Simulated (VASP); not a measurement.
Here is a VASP 6.6.1 calculation.

Contents of POSCAR:

```
BP
1.0
    0.0000000000      2.2909988256      2.2909988256
    2.2909988256      0.0000000000      2.2909988256
    2.2909988256      2.2909988256      0.0000000000
B P
1 1
Direct
    0.0000000000      0.0000000000      0.0000000000
    0.2500000000      0.2500000000      0.2500000000
```

INCAR.step1

```
ALGO = Normal
EDIFF = 1E-5
ENCUT = 520
GGA = PE
ISIF = 2
ISMEAR = 0
LASPH = True
LREAL = False
LWAVE = True
NBANDS = 11
NELM = 80
PREC = Accurate
SIGMA = 0.01
```

File INCAR.step2:

```
ALGO = Normal
EDIFF = 1E-7
ENCUT = 520
GGA = PE
HFSCREEN = 0.2079
ISIF = 2
ISMEAR = 0
ISTART = 1
LASPH = True
LCHARG = True
LELF = True
LHFCALC = True
LREAL = False
LVHAR = True
LWAVE = False
NBANDS = 11
NELM = 80
PREC = Accurate
PRECFOCK = Normal
SIGMA = 0.01
```

KPOINTS

```
k-points
0
Gamma
  6 6 6
```

Potentials or basis: VASP PAW PBE potentials, release 64 (B, P).

The run is started by

```console
$ cat potpaw_PBE.64/B/POTCAR potpaw_PBE.64/P/POTCAR > POTCAR
$ cp INCAR.step1 INCAR
$ mpirun -np 1 vasp_std > vasp.out
$ cp INCAR.step2 INCAR
$ mpirun -np 1 vasp_std > vasp.out
```

Question: Predict the band gap on the k mesh.

Answer: 2.12 eV (least direct gap 4.29 eV).

Question: Estimate the pressure.

Answer: -6.6 GPa.

Caveat: the cell differs from its parent crystal (strain +1.0%); the cell stands under tension; the PAW data sets were made with another functional, which shifts forces and pressure a little. A k mesh can miss the band edges.

Run time: the HSE06 single point behind this (2 atoms in its input) took 15 min of wall time on one MPI rank of Intel Xeon Platinum 8175M (Skylake/Cascade Lake). The host was shared with other jobs.
